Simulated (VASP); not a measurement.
Set up this calculation in VASP 6.6.1, as the native input.

* Task: single point
* Functional: r2SCAN
* Potentials or basis: VASP PAW PBE potentials, release 64 (Al)
* Cutoff: 550 eV
* k mesh: 18 × 18 × 18
* Occupations: gaussian, width 0.1 eV
* Spin: no spin polarisation
* Dipole correction: no
* Further INCAR settings: ALGO = Normal; EDIFF = 1e-06; NBANDS = 8

Al:

```
Al
1.0
     0.00000    1.95526    1.95526
     1.95526    0.00000    1.95526
     1.95526    1.95526    0.00000
Al
1
Direct
  0.00000 0.00000 0.00000
```

The input as run:

POSCAR

```
Al
1.0
    0.0000000000      1.9552568749      1.9552568749
    1.9552568749      0.0000000000      1.9552568749
    1.9552568749      1.9552568749      0.0000000000
Al
1
Direct
    0.0000000000      0.0000000000      0.0000000000
```

INCAR.step1

```
SYSTEM = Al
PREC = Accurate
ENCUT = 550
ISMEAR = 0
SIGMA = 0.1
LREAL = .False.
LASPH = .True.
NELM = 120
NBANDS = 8
GGA = PE
ALGO = Normal
EDIFF = 1E-5
LWAVE = .True.
LCHARG = .False.
GGA_COMPAT = .False.
```

INCAR.step2

```
SYSTEM = Al
PREC = Accurate
ENCUT = 550
EDIFF = 1E-6
ISMEAR = 0
SIGMA = 0.1
LREAL = .False.
LASPH = .True.
NELM = 120
ALGO = Normal
ISIF = 2
LWAVE = .False.
LCHARG = .False.
METAGGA = R2SCAN
LMIXTAU = .True.
NBANDS = 8
ISTART = 1
GGA_COMPAT = .False.
```

KPOINTS

```
Automatic mesh
0
Gamma
  18 18 18
  0 0 0
```

Potentials or basis: VASP PAW PBE potentials, release 64 (Al).

Launch:

```console
$ cat potpaw_PBE.64/Al/POTCAR > POTCAR
$ cp INCAR.step1 INCAR
$ mpirun -np 1 vasp_std > vasp.out
$ cp INCAR.step2 INCAR
$ mpirun -np 1 vasp_std > vasp.out
```

Results of the run:

- Pressure: 6.2 GPa
- Band gap on the k mesh: zero (an odd number of electrons rules out a gap without spin polarisation)

Caveat: the cell stands under pressure; the PAW data sets were made with another functional, which shifts forces and pressure a little.

Run time: 46 s on 1 thread of Intel(R) Xeon(R) Processor (Emerald Rapids) (shared host), peak memory 0.15 GiB.
